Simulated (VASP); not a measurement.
# Se (P6/mmm) in VASP: a series of runs

The runs below take Se through relaxation of cell and atoms, with PBE.

Program: VASP 6.6.1. These are calculated values, not measurements. Logs are shortened: lines on timing, memory, paths and dates and some standing lists are left out, and cuts for length are marked.

### 1 The cell of the first run

It takes space group P6/mmm (No. 191, hexagonal). The conventional cell has a = 6.119 Å, b = 6.119 Å, c = 4.300 Å, α = 90.00°, β = 90.00°, γ = 120.00°. Within 4.6 Å of Se (site symmetry 6/mmm) lie 20 Se at 3.53 to 4.30 Å. Within 3.8 Å of Se (site symmetry mmm) lie 12 Se at 2.78 to 3.74 Å. Se (site symmetry -6m2) has 12 Se at 2.78 to 3.53 Å within 3.7 Å.

This isn't the form of Se at room conditions, which is trigonal, of chains.

### 2 Relaxation of cell and atoms, PBE

Contents of INCAR:

```
PREC = Accurate ; ENCUT = 500
EDIFF = 1E-7 ; ISMEAR = 0
SIGMA = 0.1 ; LREAL = F
LASPH = T ; NELM = 120
ALGO = Normal ; ISIF = 3
LWAVE = F ; LCHARG = F
GGA = PE ; IBRION = 2
NSW = 100 ; EDIFFG = -0.01
GGA_COMPAT = F ; NELMIN = 4
```

Contents of KPOINTS:

```
Automatic mesh
0
Gamma
  6 6 10
```

Contents of POSCAR:

```
Se
1.0
    6.1190096040      0.0000000000      0.0000000000
   -3.0595048020      5.2992177631      0.0000000000
    0.0000000000      0.0000000000      4.3003422450
Se
6
Direct
    0.0000000000      0.0000000000      0.0000000000
    0.5000000000      0.0000000000      0.5000000000
    0.5000000000      0.5000000000      0.5000000000
    0.0000000000      0.5000000000      0.5000000000
    0.3333333333      0.6666666667      0.0000000000
    0.6666666667      0.3333333333      0.0000000000
```

Potentials or basis: VASP PAW PBE potentials, release 64 (Se).

Run with:

```console
$ cat potpaw_PBE.64/Se/POTCAR > POTCAR
$ mpirun -np 1 vasp_std > vasp.out
```

OUTCAR:

```text
PREC = Accurate
   ENCUT = 500
   EDIFF = 1E-7
   ISMEAR = 0
   LREAL = F
   LASPH = T
   NELM = 120
   ISIF = 3
   GGA = PE
   IBRION = 2
   NSW = 100
   EDIFFG = -0.01
   NELMIN = 4

 ion  position               nearest neighbor table
   1  0.000  0.000  0.000-
   2  0.500  0.000  0.500-   5 2.78   6 2.78   5 2.78   6 2.78
   3  0.500  0.500  0.500-   5 2.78   6 2.78   5 2.78   6 2.78
   4  0.000  0.500  0.500-   5 2.78   6 2.78   5 2.78   6 2.78
   5  0.333  0.667  0.000-   4 2.78   4 2.78   2 2.78   2 2.78   3 2.78   3 2.78
   6  0.667  0.333  0.000-   4 2.78   4 2.78   2 2.78   2 2.78   3 2.78   3 2.78

  LATTYP: Found a hexagonal cell.
 ALAT       =     6.1190096040
 C/A-ratio  =     0.7027840326

  Lattice vectors:

 A1 = (   6.1190096040,   0.0000000000,   0.0000000000)
 A2 = (  -3.0595048020,   5.2992177631,   0.0000000000)
 A3 = (   0.0000000000,   0.0000000000,   4.3003422450)

Analysis of symmetry for initial positions (statically):
=====================================================================
 Subroutine PRICEL returns:
 Original cell was already a primitive cell.

 Routine SETGRP: Setting up the symmetry group for a
 hexagonal supercell.

 Subroutine GETGRP returns: Found 24 space group operations
 (whereof 24 operations were pure point group operations)
 out of a pool of 24 trial point group operations.

The static configuration has the point symmetry D_6h.

Analysis of symmetry for dynamics (positions and initial velocities):
=====================================================================
 Subroutine PRICEL returns:
 Original cell was already a primitive cell.

 Routine SETGRP: Setting up the symmetry group for a
 hexagonal supercell.

 Subroutine GETGRP returns: Found 24 space group operations
 (whereof 24 operations were pure point group operations)
 out of a pool of 24 trial point group operations.

The dynamic configuration has the point symmetry D_6h.

 Subroutine INISYM returns: Found 24 space group operations
 (whereof 24 operations are pure point group operations),
 and found     1 'primitive' translations

----------------------------------------------------------------------------------------

                                     Primitive cell

  volume of cell :     139.4427

  direct lattice vectors                    reciprocal lattice vectors
     6.119009604  0.000000000  0.000000000     0.163425140  0.094353548  0.000000000
    -3.059504802  5.299217763  0.000000000     0.000000000  0.188707097  0.000000000
     0.000000000  0.000000000  4.300342245     0.000000000  0.000000000  0.232539631

  length of vectors
     6.119009604  6.119009604  4.300342245     0.188707097  0.188707097  0.232539631

  position of ions in fractional coordinates (direct lattice)
     0.000000000  0.000000000  0.000000000
     0.500000000  0.000000000  0.500000000
     0.500000000  0.500000000  0.500000000
     0.000000000  0.500000000  0.500000000
     0.333333333  0.666666667  0.000000000
     0.666666667  0.333333333  0.000000000

  ion indices of the primitive-cell ions
   primitive index   ion index
                 1           1
                 2           2
                 3           3
                 4           4
                 5           5
                 6           6

----------------------------------------------------------------------------------------

 KPOINTS: Automatic mesh

Automatic generation of k-mesh.
 Grid dimensions read from file:
 generate k-points for:    6    6   10

 Generating k-lattice:

  Cartesian coordinates                     Fractional coordinates (reciprocal lattice)
     0.027237523  0.015725591  0.000000000     0.166666667 -0.000000000  0.000000000
     0.000000000  0.031451183  0.000000000     0.000000000  0.166666667  0.000000000
     0.000000000  0.000000000  0.023253963     0.000000000  0.000000000  0.100000000

  Length of vectors
     0.031451183  0.031451183  0.023253963

  Shift w.r.t. Gamma in fractional coordinates (k-lattice)
     0.000000000  0.000000000  0.000000000

 Subroutine IBZKPT returns following result:
 ===========================================

 Found     42 irreducible k-points:

 Following reciprocal coordinates:
            Coordinates               Weight
  0.000000  0.000000  0.000000      1.000000
  0.166667  0.000000  0.000000      6.000000
  0.333333  0.000000  0.000000      6.000000
  0.500000  0.000000  0.000000      3.000000
  0.166667  0.166667  0.000000      6.000000
  0.333333  0.166667  0.000000     12.000000
[... 16 lines left out ...]
  0.166667  0.000000  0.300000     12.000000
  0.333333  0.000000  0.300000     12.000000
 [... further k-points ...]
   k-points           NKPTS =     42   k-points in BZ     NKDIM =     42   number of bands    NBANDS=     22
   number of dos      NEDOS =    301   number of ions     NIONS =      6
   total plane-waves  NPLWV =  73728
   dimension x,y,z NGX =    48 NGY =   48 NGZ =   32
   dimension x,y,z NGXF=    96 NGYF=   96 NGZF=   64
   ions per type =               6
   NGX,Y,Z   is equivalent  to a cutoff of  13.04, 13.04, 12.37 a.u.
   NGXF,Y,Z  is equivalent  to a cutoff of  26.08, 26.08, 24.74 a.u.
 SYSTEM =  unknown system
   PREC   = accura    normal or accurate (medium, high low for compatibility)
   ISTART =      0    job   : 0-new  1-cont  2-samecut
   ICHARG =      2    charge: 1-file 2-atom 10-const
   ISPIN  =      1    spin polarized calculation?
   LNONCOLLINEAR =      F non collinear calculations
   LSORBIT =      F    spin-orbit coupling
   LASPH  =      T    aspherical Exc in radial PAW
   ENCUT  =  500.0 eV  36.75 Ry    6.06 a.u.  11.16 11.16  7.84*2*pi/ulx,y,z
   NELM   =    120;   NELMIN=  4; NELMDL= -5     # of ELM steps
   EDIFF  = 0.1E-06   stopping-criterion for ELM
   LREAL  =      F    real-space projection
   EDIFFG = -.1E-01   stopping-criterion for IOM
   NSW    =    100    number of steps for IOM
   IBRION =      2    ionic relax: 0-MD 1-quasi-New 2-CG
   NFREE  =      1    steps in history (QN), initial steepest desc. (CG)
   ISIF   =      3    stress and relaxation
   ISYM   =      2    0-nonsym 1-usesym 2-fastsym
   POTIM  = 0.5000    time-step for ionic-motion
   TEBEG  =    0.0;   TEEND  =   0.0 temperature during run
   PSTRESS=    0.0 pullay stress
   NELECT =      36.0000    total number of electrons
   NUPDOWN=      -1.0000    fix difference up-down
   EMIN   =  10.00;   EMAX   =-10.00  energy-range for DOS
   EFERMI =   0.00;   METHOD = LEGACY
   ISMEAR =     0;   SIGMA  =   0.10  broadening in eV -4-tet -1-fermi 0-gaus
   EFERMI_NEDOS =   21; number of points for ismear=-14 and -15
   IALGO  =     38    algorithm
   IMIX   =      4    mixing-type and parameters
     AMIX     =   0.40;   BMIX     =  1.00
     AMIX_MAG =   1.60;   BMIX_MAG =  1.00
  volume/ion in A,a.u.               =      23.24       156.83
  Fermi-wavevector in a.u.,A,eV,Ry     =   1.042422  1.969892 14.784692  1.086644
  Thomas-Fermi vector in A             =   2.177087
   LORBIT       =      0    0 simple, 1 ext, 2 COOP (PROOUT), +10 PAW based schemes
   GGA     = PE    functional components
   LHFCALC =     F    Hartree Fock is set to
   AEXX    =    0.0000 exact exchange contribution
   IVDW    =     0    specifies the selected vdW correction
   LEPSILON=     F    determine dielectric tensor
   LRPA    =     F    only Hartree local field effects (RPA)
 conjugate gradient relaxation of ions
 non-spin polarized calculation
 Gauss-broadening in eV      SIGMA  =   0.10
  energy-cutoff  :      500.00
  volume of cell :      139.44
 maximum number of plane-waves:      3561
 NGX is ok and might be reduce to    48
   NGX = 23   NGY = 23   NGZ = 15

--------------------------------------- Ionic step        1  -------------------------------------------

 number of electron      35.9999998 magnetization

 Free energy of the ion-electron system (eV)
  ---------------------------------------------------
  ext. energy  EPLUGINS =         0.00000000
  ---------------------------------------------------
  free energy    TOTEN  =       -16.59756357 eV

  energy without entropy =      -16.54876724  energy(sigma->0) =      -16.57316541

------------------------ aborting loop because EDIFF is reached ----------------------------------------

  FORCE on cell =-STRESS in cart. coord.  units (eV):
  Direction    XX          YY          ZZ          XY          YZ          ZX
  --------------------------------------------------------------------------------------
  -------------------------------------------------------------------------------------
  Total        0.7256786      0.7256786     -1.1097611      0.0000000      0.0000000      0.0000000
  in kB        8.3379444      8.3379444    -12.7509974      0.0000000      0.0000000      0.0000000
  external PRESSURE =       1.3082972 kB  Pullay stress =       0.0000000 kB
[... 101 lines left out ...]
  FREE ENERGIE OF THE ION-ELECTRON SYSTEM (eV)
  ---------------------------------------------------
  free  energy   TOTEN  =       -16.7001483815 eV

  energy  without entropy=      -16.6524194589  energy(sigma->0) =      -16.67628392

[... ionic steps 4 to 17 ...]

--------------------------------------- Ionic step       18  -------------------------------------------

 number of electron      36.0000007 magnetization

------------------------ aborting loop because EDIFF is reached ----------------------------------------

  FORCE on cell =-STRESS in cart. coord.  units (eV):
  Direction    XX          YY          ZZ          XY          YZ          ZX
  --------------------------------------------------------------------------------------
  -------------------------------------------------------------------------------------
  Total        0.0761604      0.0761604      0.0475464     -0.0000000      0.0000000      0.0000000
  in kB        0.7976911      0.7976911      0.4979928     -0.0000000      0.0000000      0.0000000
  external PRESSURE =       0.6977917 kB  Pullay stress =       0.0000000 kB
[... 65 lines left out ...]
  energy  without entropy=      -17.3740541509  energy(sigma->0) =      -17.38975945

--------------------------------------- Ionic step       20  -------------------------------------------

 number of electron      36.0000008 magnetization

 Free energy of the ion-electron system (eV)
  ---------------------------------------------------
  ext. energy  EPLUGINS =         0.00000000
  ---------------------------------------------------
  free energy    TOTEN  =       -17.40548709 eV

  energy without entropy =      -17.37403512  energy(sigma->0) =      -17.38976111

 E-fermi :   2.9126     XC(G=0):  -9.2956

 val. band max:        2.9080252594   @ k =   0.5000   0.0000   0.3000
 cond. band min:       2.9180563273   @ k =   0.1667   0.0000   0.5000
 fundamental gap:      0.0100310679
 Fermi energy:         2.9126205069

 k-point     1 :       0.0000    0.0000    0.0000
  band No.  band energies     occupation
      1     -13.2373      2.00000
      2     -11.3816      2.00000
      3     -10.1684      2.00000
      4     -10.1684      2.00000
      5      -8.5692      2.00000
      6      -6.7099      2.00000
[... 574 lines left out ...]
      6      -8.2570      2.00000
[... 14 lines left out ...]
     21       4.2288      0.00000
     22       5.2125      0.00000

 [... further k-points ...]
[... 5 lines left out ...]
  --------------------------------------------------------------------------------------
  -------------------------------------------------------------------------------------
  Total        0.0031176      0.0031176      0.0077746     -0.0000000     -0.0000000      0.0000000
  in kB        0.0326015      0.0326015      0.0813019     -0.0000000     -0.0000000      0.0000000
  external PRESSURE =       0.0488350 kB  Pullay stress =       0.0000000 kB
[... 21 lines left out ...]
  FREE ENERGIE OF THE ION-ELECTRON SYSTEM (eV)
  ---------------------------------------------------
  free  energy   TOTEN  =       -17.4054870943 eV

  energy  without entropy=      -17.3740351198  energy(sigma->0) =      -17.38976111

 reached required accuracy - stopping structural energy minimisation
```

Run time: 47 min. Hardware: 1 thread of Intel Xeon 8259CL, shared host; peak memory 0.32 GiB.

What came out:

```
Free energy                           : -17.4055 eV
Relaxed volume                        : 25.54 Å³/atom
Relaxed cell                          : a = 7.082 Å, b = 7.082 Å, c = 3.528 Å, α = 90.00°, β = 90.00°, γ = 120.00°
Space group after relaxing (to 0.1 Å) : P6/mmm (No. 191)
Energy gained by relaxing             : 134.7 meV/atom
Ionic steps                           : 20
Pressure after relaxing               : 0.0 GPa
Band gap on the k mesh                : zero (bands 18 and 19 overlap by 0.65 eV)
```

Step by step:
| step | energy change (eV) | largest force (eV/Å) | pressure (GPa) | volume (Å³) |
| --- | --- | --- | --- | --- |
| 1 | 0.0000 | 0.0000 | 0.13 | 139.44 |
| 2 | -0.0210 | 0.0000 | 0.20 | 139.82 |
| 3 | -0.1026 | 0.0000 | 0.53 | 140.82 |
| 4 | -0.3447 | 0.0000 | 1.40 | 142.25 |
| 5 | -0.6794 | 0.0000 | 4.25 | 142.69 |
| 6 | -0.6833 | 0.0000 | 4.17 | 142.96 |
| 7 | -0.6919 | 0.0000 | 3.96 | 143.78 |
| 8 | -0.6947 | 0.0000 | 3.58 | 145.39 |
| 9 | -0.7056 | 0.0000 | 3.38 | 145.78 |
| 10 | -0.7348 | 0.0000 | 2.80 | 146.94 |
| 11 | -0.7780 | 0.0000 | 1.71 | 149.27 |
| 12 | -0.8074 | 0.0000 | -0.22 | 153.99 |
| 13 | -0.8077 | 0.0000 | -0.07 | 153.58 |
| 14 | -0.8076 | 0.0000 | 0.00 | 153.41 |
| 15 | -0.8077 | 0.0000 | 0.00 | 153.39 |
| 16 | -0.8077 | 0.0000 | 0.01 | 153.33 |
| 17 | -0.8079 | 0.0000 | 0.03 | 153.21 |
| 18 | -0.8079 | 0.0000 | 0.07 | 152.97 |
| 19 | -0.8079 | 0.0000 | 0.05 | 153.09 |
| 20 | -0.8079 | 0.0000 | 0.00 | 153.21 |

Final structure:
```
Se
1.0
     7.08151    0.00000    0.00000
    -3.54075    6.13277    0.00000
     0.00000    0.00000    3.52781
Se
6
Direct
  0.00000 0.00000 0.00000
  0.50000 0.00000 0.50000
  0.50000 0.50000 0.50000
  0.00000 0.50000 0.50000
  0.33333 0.66667 0.00000
  0.66667 0.33333 0.00000
```

Caveat: a cell axis changed by over 15 % at a fixed basis, so the end point is rough.

### 3 Relaxation of cell and atoms, PBE

This run uses another cell than the first one, of 25.52 Å³/atom.

Contents of INCAR:

```
SYSTEM = Se
PREC = Accurate
ENCUT = 500
EDIFF = 1E-7
ISMEAR = 0
SIGMA = 0.1
LREAL = .FALSE.
LASPH = .TRUE.
NELM = 120
ALGO = Normal
ISIF = 3
LWAVE = .FALSE.
LCHARG = .FALSE.
GGA = PE
IBRION = 2
NSW = 100
EDIFFG = -0.01
GGA_COMPAT = .FALSE.
NELMIN = 4
```

Contents of KPOINTS:

```
Automatic mesh
0
G
  6 6 10
  0 0 0
```

POSCAR, as its differences from that of step 2:

```diff
@@ -2,5 +2,5 @@
 1.0
-    6.1190096040      0.0000000000      0.0000000000
-   -3.0595048020      5.2992177631      0.0000000000
-    0.0000000000      0.0000000000      4.3003422450
+    7.0783631942      0.0000000000      0.0000000000
+   -3.5391815971      6.1300423434      0.0000000000
+    0.0000000000      0.0000000000      3.5282025674
 Se
```

Potentials or basis: VASP PAW PBE potentials, release 64 (Se).

Run with:

```console
$ cat potpaw_PBE.64/Se/POTCAR > POTCAR
$ mpirun -np 1 vasp_std > vasp.out
```

Wall time 7.5 min (1 thread of Intel Xeon 8259CL, shared host); peak memory 0.33 GiB.

Results (log left out):

```yaml
Free_energy: -17.4100 eV
Relaxed_volume: 25.55 Å³/atom
Relaxed_cell: a = 7.082 Å, b = 7.082 Å, c = 3.529 Å, α = 90.00°, β = 90.00°, γ = 120.00°
Space_group_after_relaxing_to_0.1_Å: P6/mmm (No. 191)
Energy_gained_by_relaxing: 0.0 meV/atom
Ionic_steps: 2
Pressure_after_relaxing: 0.0 GPa
Band_gap_on_the_k_mesh: zero (bands 18 and 19 overlap by 0.64 eV)
```

Final structure:
```
Se
1.0
     7.08187    0.00000    0.00000
    -3.54093    6.13308    0.00000
     0.00000    0.00000    3.52907
Se
6
Direct
  0.00000 0.00000 0.00000
  0.50000 0.00000 0.50000
  0.50000 0.50000 0.50000
  0.00000 0.50000 0.50000
  0.33333 0.66667 0.00000
  0.66667 0.33333 0.00000
```

Levels at points of the mesh, in eV from the Fermi level:
```tsv
k point	band 15	band 16	band 17	band 18	band 19	band 20	band 21	band 22
(0.00, 0.00, 0.00)	-1.23	-0.72	-0.72	-0.42	0.35	0.35	1.17	3.29
(0.50, 0.00, 0.00)	-0.96	-0.72	-0.53	0.37	0.88	1.24	1.26	1.85
(0.00, 0.00, 0.50)	-1.69	-1.26	-0.49	-0.49	-0.18	-0.18	0.14	2.77
(0.50, 0.00, 0.50)	-1.31	-0.88	-0.35	-0.34	-0.17	0.94	1.35	1.59
```
